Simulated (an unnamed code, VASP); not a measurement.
# One calculation of Ti, two programs

```
Ti
1.0
    -1.62589    1.58525    1.62589
     1.62589   -1.58525    1.62589
     1.62589    1.58525   -1.62589
Ti
1
Direct
  0.00000 0.00000 0.00000
```

Change from the starting cell: strain -0.0250 x Voigt [0, 1, 0, 0, 0, 0], atoms carried along.

Alike in both runs: task single point; functional r2SCAN; k mesh 26 × 26 × 26; occupations gaussian, width 0.15 eV; no spin polarisation.

|  | VASP | unnamed code |
| --- | --- | --- |
| version | VASP 6.6.1 | unnamed code |
| potentials or method | VASP PAW PBE potentials, release 64 (Ti_sv) | scalar-relativistic, plane waves, PAW |
| plane-wave cutoff (eV) | 520 | 500 |
| valence electrons in the cell | 12 | 12 |

```csv
,VASP,unnamed code,unnamed code less VASP
gap on the k mesh at the Fermi level (eV),none,none,-
pressure (GPa),3.4,3.1,-0.33
"traceless stress, the component that is largest in VASP (GPa)",-0.69,-0.68,+0.008
```

VASP's potentials were made for PBE, not for r2SCAN. A gap of «none» marks a metal or a gap that the smearing closes.

Cost of the runs:

- unnamed code: 29 s of wall time on 1 thread of an Arm Neoverse V1, started by `dft run input.yaml --threads 1 --pin off --max-ram 2560MiB --backend cpu --events-out ev --progress --plain --runs-dir out`.

Each run was timed once on a shared host, so it is rough. A time includes anything else that the run computed. The unnamed code was a development build.
